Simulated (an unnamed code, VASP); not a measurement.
## Cu19W in VASP and in the unnamed code

```
Cu W
1.0
     4.97511    0.00000    0.00000
    -2.48756    4.30857    0.00000
     0.00000    0.00000   20.12436
Cu W
19 1
Direct
  0.00026 0.00013 0.29810
  0.00000 0.50000 0.29733
  0.49987 0.00013 0.29810
  0.49987 0.49974 0.29810
  0.33333 0.16667 0.39764
  0.33416 0.66708 0.39784
  0.83292 0.16584 0.39784
  0.83292 0.66708 0.39784
  0.66671 0.33335 0.49815
  0.66667 0.83333 0.49844
  0.16665 0.33335 0.49815
  0.16665 0.83329 0.49815
  0.99939 0.99970 0.59904
  0.50030 0.50061 0.59904
  0.50030 0.99970 0.59904
  0.33690 0.66845 0.70710
  0.33333 0.16667 0.69909
  0.83155 0.66845 0.70710
  0.83155 0.16310 0.70710
  0.00000 0.50000 0.60680
```

Alike in both runs: functional LDA; k mesh 6 × 6 × 1; occupations methfessel-paxton of order 1, width 0.1 eV; no spin polarisation.

The unnamed code relaxed the structure, and its values are those at the end. VASP's run is a single point on that final structure, the one shown.

```csv
,VASP,unnamed code
version,VASP 6.6.1,unnamed code
potentials or method,"VASP PAW LDA potentials, release 64 (Cu, W_sv)","scalar-relativistic, plane waves, PAW"
plane-wave cutoff (eV),520,420
valence electrons in the cell,223,375
```

The unnamed code gave:

| Item | Value |
| --- | --- |
| gap on the k mesh at the Fermi level (eV) | none |
| rms of the force components (eV/Å) | 0.017 |

What did VASP give for the same quantities?

gap on the k mesh at the Fermi level (eV): none; rms of the force components (eV/Å): 0.023.

The unnamed code warns that its potentials were made for another functional, while VASP's fit it. LDA's correlation is that of Perdew and Zunger in VASP and of Perdew and Wang (1992) in the unnamed code. A gap of «none» marks a metal or a gap that the smearing closes. VASP's potentials hold 223 valence electrons a cell and the unnamed code's 375, so a difference there can come from the potentials and not from the codes. The unnamed code's warnings: structure snapped to symmetry, vacuum density over bound.

Neither program's run includes spin-orbit coupling.

Time and hardware:

- unnamed code: 47 s of wall time on 4 threads of an Intel Xeon 6975P-C (Granite Rapids), started by `dft run input.yaml --threads 4 --pin off --max-ram 10240MiB --backend cpu --events-out ev --progress --plain --runs-dir out`.

Each run was timed once on a host shared with other jobs, which can slow it. The unnamed code's time covers its whole relaxation, of 4 steps. The unnamed code was a development build. These times show the scale of the cost.
